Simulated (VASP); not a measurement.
Write the native input for VASP 6.6.1 that does the following.

```
Task                   : single point
Functional             : PBE
Dispersion             : D3(BJ)
Potentials or basis    : VASP PAW PBE potentials, release 64 (In_d, Sb)
Cutoff                 : 520 eV
k mesh                 : 10 × 10 × 10
Occupations            : gaussian, width 0.15 eV
Spin                   : no spin polarisation
Dipole correction      : no
Further INCAR settings : ALGO = Normal; EDIFF = 1e-07; NBANDS = 22
```

The structure of InSb3 lies in POSCAR:

```
InSb3
1.0
    4.9226455469      0.0000000000      0.0000000000
    0.0000000000      4.9226455469      0.0000000000
    0.0000000000      0.0000000000      4.5439805049
In Sb
1 3
Direct
    0.0000000000      0.0000000000      0.0000000000
    0.5000000000      0.0000000000      0.5000000000
    0.0000000000      0.5000000000      0.5000000000
    0.5000000000      0.5000000000      0.0000000000
```

This cell differs from its parent crystal: strain +0.040 along x and y, -0.040 along z.

These files were run (other wordings do the same):

INCAR

```
PREC = Accurate
ENCUT = 520
EDIFF = 1E-7
ISMEAR = 0
SIGMA = 0.15
LREAL = False
LASPH = True
NELM = 80
ALGO = Normal
ISIF = 2
LWAVE = False
LCHARG = False
GGA = PE
IVDW = 12
NBANDS = 22
```

KPOINTS

```
Automatic mesh
0
Gamma
  10 10 10
```

Potentials or basis: VASP PAW PBE potentials, release 64 (In_d, Sb).

Command:

```sh
$ cat potpaw_PBE.64/In_d/POTCAR potpaw_PBE.64/Sb/POTCAR > POTCAR
$ mpirun -np 1 vasp_std > vasp.out
```

It gave:

The pressure is -2.1 GPa. The band gap on the k mesh is zero (bands 14 and 15 overlap by 4.13 eV) and the dispersion energy per atom is -0.460 eV.

Caveat: the cell differs from its parent crystal (strain +0.040 along x and y, -0.040 along z); spin-orbit coupling is left out, which moves the levels of the heavy elements.

It took 110 s on 1 thread of Intel(R) Xeon(R) 6975P-C (Granite Rapids), on a shared host, peak memory 0.44 GiB.
